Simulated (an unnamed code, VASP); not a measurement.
# Fe: VASP beside the unnamed code

The input INCAR:

```
  PREC = Accurate
  ENCUT = 600
  EDIFF = 1E-6
  ISMEAR = -1
  SIGMA = 0.05
  LREAL = F
  LASPH = T
  NELM = 200
  ALGO = Normal
  ISIF = 2
  LWAVE = F
  LCHARG = F
  ISPIN = 2
  MAGMOM = 2.2
  LORBIT = 11
  LMAXMIX = 4
  GGA = PE
  NBANDS = 14
  GGA_COMPAT = F
```

The input KPOINTS:

```
Automatic mesh
0
Gamma
  13 13 13
```

The input POSCAR:

```
Fe
1.0
    0.0000000000      1.9417396906      1.9651051623
    1.4984397099      0.0000000000      1.9651051623
    1.4984397099      1.9417396906      0.0000000000
Fe
1
Direct
    0.0000000000      0.0000000000      0.0000000000
```

Input for the unnamed code:

```yaml
crystal:
  lattice:
    - [0.0, 1.9417396906, 1.9651051623]
    - [1.4984397099, 0.0, 1.9651051623]
    - [1.4984397099, 1.9417396906, 0.0]
  atoms:
    - { symbol: Fe, position: [0.0, 0.0, 0.0], spin: 2.2 }
magnetization:
  spin_polarized: true
kpoints:
  mp_grid: { grid: [13, 13, 13] }
scf:
  occupations: { method: fermi_dirac, width: 0.05 }
  lower_state_search: "off"
hamiltonian:
  xc: pbe
  pseudopotentials: { kind: paw }
output:
  eigenvalues: false
  eigenstates:
    nscf_kmesh: { grid: [19, 19, 19] }
    top_band: c11
    magnetocrystalline_anisotropy: { directions: [[0.0, 0.0, 1.0], [1.0, 0.0, 0.0], [0.0, 1.0, 0.0]] }
```

Alike in both runs: task single point; functional PBE; k mesh 13 × 13 × 13; occupations fermi-dirac, width 0.05 eV; collinear spin.

|  | VASP | unnamed code |
| --- | --- | --- |
| version | VASP 6.6.1 | unnamed code |
| potentials or method | VASP PAW PBE potentials, release 64 (Fe) | PAW with the unnamed code's default frozen-core files, scalar-relativistic |
| plane-wave cutoff (eV) | 600 | 420 |
| valence electrons in the cell | 8 | 16 |

VASP gave:

| Property | Result |
| --- | --- |
| net moment per atom (μB) | 2.20 |
| size of the moment on the site where the two differ most (μB) | 2.19 |

Estimate the unnamed code's values.

net moment per atom (μB): 2.17; size of the moment on the site where the two differ most (μB): 2.22.

Site moments also hang on the region over which each program counts them. With one functional, cell and mesh, what is left measures potentials, basis and numerics. VASP's potentials hold 8 valence electrons a cell and the unnamed code's 16, so a difference there can come from the potentials and not from the codes.

How long it took:

|  | VASP | unnamed code |
| --- | --- | --- |
| wall time | not given | 58 s |
| run on | 1 core | 2 threads |
| processor | virtual AMD Turin | Arm Neoverse N1 |
| launch command | `mpirun -np 1 vasp_std > vasp.out` | `dft run input.yaml --threads 2 --pin off --max-ram 4096MiB --backend cpu --events-out ev --progress --plain --runs-dir out` |

Each time is that of a single run on a shared host, so it is rough. A run may also have computed things that aren't shown. The unnamed code was a development build.
